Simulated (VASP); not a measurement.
**WS2: single point with PBE+U**

Crystal: WS2.

```
CELL_PARAMETERS angstrom
3.18000 0.00000 0.00000
-1.59000 2.75396 0.00000
0.00000 0.00000 12.50000
ATOMIC_POSITIONS crystal
W 0.66667 0.33333 0.75000
W 0.33333 0.66667 0.25000
S 0.66667 0.33333 0.37500
S 0.33333 0.66667 0.87500
S 0.66667 0.33333 0.12500
S 0.33333 0.66667 0.62500
```

```json
{
 "Program": "VASP 6.6.1",
 "Task": "single point",
 "Functional": "PBE",
 "Potentials or basis": "VASP PAW PBE potentials, release 64 (W_sv, S)",
 "Cutoff": "520 eV",
 "k mesh": "10 × 10 × 3",
 "Occupations": "fermi-dirac, width 0.05 eV",
 "Spin": "no spin polarisation",
 "Hubbard terms": "W d U = 4.0 eV",
 "Dipole correction": "no",
 "Further INCAR settings": "ALGO = Normal; EDIFF = 1e-06; NBANDS = 35"
}
```

| Quantity | Value |
| --- | --- |
| Pressure | 5.5 GPa |
| Largest force | 0.508 eV/Å |
| Band gap on the k mesh | 1.15 eV (least direct gap 2.03 eV) |

Forces on the atoms (eV/Å):
```
W    0.000  0.000  0.000
W    0.000  0.000  0.000
S    0.000  0.000  0.508
S    0.000  0.000  0.508
S    0.000  0.000 -0.508
S    0.000  0.000 -0.508
```

Stress tensor (GPa, compression positive):
```
4.81 0.00 0.00
0.00 4.81 0.00
0.00 0.00 6.97
```

Levels at points of the mesh, in eV from the valence-band top:
| k point | band 22 | band 23 | band 24 | band 25 | band 26 | band 27 | band 28 | band 29 | band 30 | band 31 |
| --- | --- | --- | --- | --- | --- | --- | --- | --- | --- | --- |
| (0.00, 0.00, 0.00) | -2.19 | -2.19 | -1.65 | -1.08 | 0.00 | 2.30 | 2.30 | 2.31 | 2.31 | 2.36 |
| (0.50, 0.00, 0.00) | -2.74 | -2.09 | -1.93 | -1.75 | -1.57 | 2.34 | 2.37 | 2.61 | 2.81 | 3.17 |

Eigenvalues of the final occupation matrices:
```
    site  spin  trace               eigenvalues
site 1 d     1   1.66  0.32 0.32 0.33 0.33 0.36
site 1 d     2   1.66  0.32 0.32 0.33 0.33 0.36
site 2 d     1   1.66  0.32 0.32 0.33 0.33 0.36
site 2 d     2   1.66  0.32 0.32 0.33 0.33 0.36
```

Run time: 110 s on 1 thread of Oxide Virtual Turin-like Processor (shared host), peak memory 0.23 GiB.

Caveat: the cell stands under pressure; spin-orbit coupling is left out, which moves the levels of the heavy elements; this functional lacks dispersion, which binds layers or chains, so the pressure and a relaxed spacing across them are unreliable. A k mesh can miss the band edges.
